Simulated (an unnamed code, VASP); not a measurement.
## HfTi3N4: VASP beside the unnamed code

```
Hf Ti N
1.0
     4.69622    0.00000    0.00000
     0.00000    4.69622    0.00000
     0.00000    0.00000    4.69622
Hf Ti N
1 3 4
Direct
  0.50000 0.50000 0.50000
  0.50000 0.00000 0.00000
  0.00000 0.00000 0.50000
  0.00000 0.50000 0.00000
  0.00000 0.50000 0.50000
  0.50000 0.50000 0.00000
  0.00000 0.00000 0.00000
  0.50000 0.00000 0.50000
```

Alike in both runs: task relaxation of cell and atoms; functional PBE; k mesh 4 × 4 × 4; occupations gaussian, width 0.1 eV; collinear spin.

```csv
,VASP,unnamed code
version,VASP 6.6.1,unnamed code
potentials or method,"VASP PAW PBE potentials, release 64 (Hf_pv, Ti_sv, N), cutoff 600 eV","scalar-relativistic, plane waves, PAW"
valence electrons in the cell,66,82
```

```tsv
	VASP	unnamed code	unnamed code less VASP
gap on the k mesh at the Fermi level, each at its own relaxed structure (eV)	none	none	-
net moment per atom (μB)	0.00	0.00	0.000
relaxed volume (Å³/atom)	10.20	10.24	+0.044
relaxed length of the cell vector where the two differ most in proportion (Å)	4.337	4.343	+0.0063
```

A gap of «none» marks a metal or a gap that the smearing closes. VASP's potentials hold 66 valence electrons a cell and the unnamed code's 82, so a difference there can come from the potentials and not from the codes. The unnamed code's warnings: seeded moment not kept.

Neither program's run includes spin-orbit coupling. Noted on VASP's run: the volume moved by over 15 %.

Time and hardware:

- unnamed code: 67 s of wall time on 1 thread of an Arm Neoverse V1, started by `dft run input.yaml --threads 1 --pin off --max-ram 2560MiB --backend cpu --events-out ev --progress --plain --runs-dir out`.

Each time is that of a single run on a shared host, so it is rough. The unnamed code's time covers its whole relaxation, of 6 steps. The unnamed code was a development build.
